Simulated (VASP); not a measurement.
Here is a VASP 6.6.1 calculation.

File INCAR:

```
SYSTEM = RbBr
  PREC = Accurate
  ENCUT = 520
  EDIFF = 1E-6
  ISMEAR = -1
  SIGMA = 0.05
  LREAL = .FALSE.
  LASPH = .TRUE.
  NELM = 150
  ALGO = Normal
  ISIF = 2
  LWAVE = .FALSE.
  LCHARG = .TRUE.
  MAGMOM = 0 0 0 0 0 0
  LORBIT = 11
  LSORBIT = .TRUE.
  GGA_COMPAT = .FALSE.
  LORBMOM = .TRUE.
  GGA = PE
  LVHAR = .TRUE.
  NBANDS = 28
```

Contents of KPOINTS:

```
Automatic mesh
0
G
  5 5 5
  0 0 0
```

The input POSCAR:

```
RbBr
1.0
    0.0000000000      3.5084044605      3.5084044605
    3.5084044605      0.0000000000      3.5084044605
    3.5084044605      3.5084044605      0.0000000000
Rb Br
1 1
Direct
    0.0000000000      0.0000000000      0.0000000000
    0.5000000000      0.5000000000      0.5000000000
```

Potentials or basis: VASP PAW PBE potentials, release 64 (Rb_sv, Br).

Launch:

```console
$ cat potpaw_PBE.64/Rb_sv/POTCAR potpaw_PBE.64/Br/POTCAR > POTCAR
$ mpirun -np 1 vasp_ncl > vasp.out
```

(1) What does it give for the pressure?

(2) Estimate the net moment.

Results:

(1) 0.0 GPa.

(2) 0.00 μB per cell.

The PBE single point with spin-orbit coupling behind this (2 atoms in its input) took 82 s of wall time on one MPI rank of Intel Xeon Platinum 8488C (Sapphire Rapids). The host was shared with other jobs.
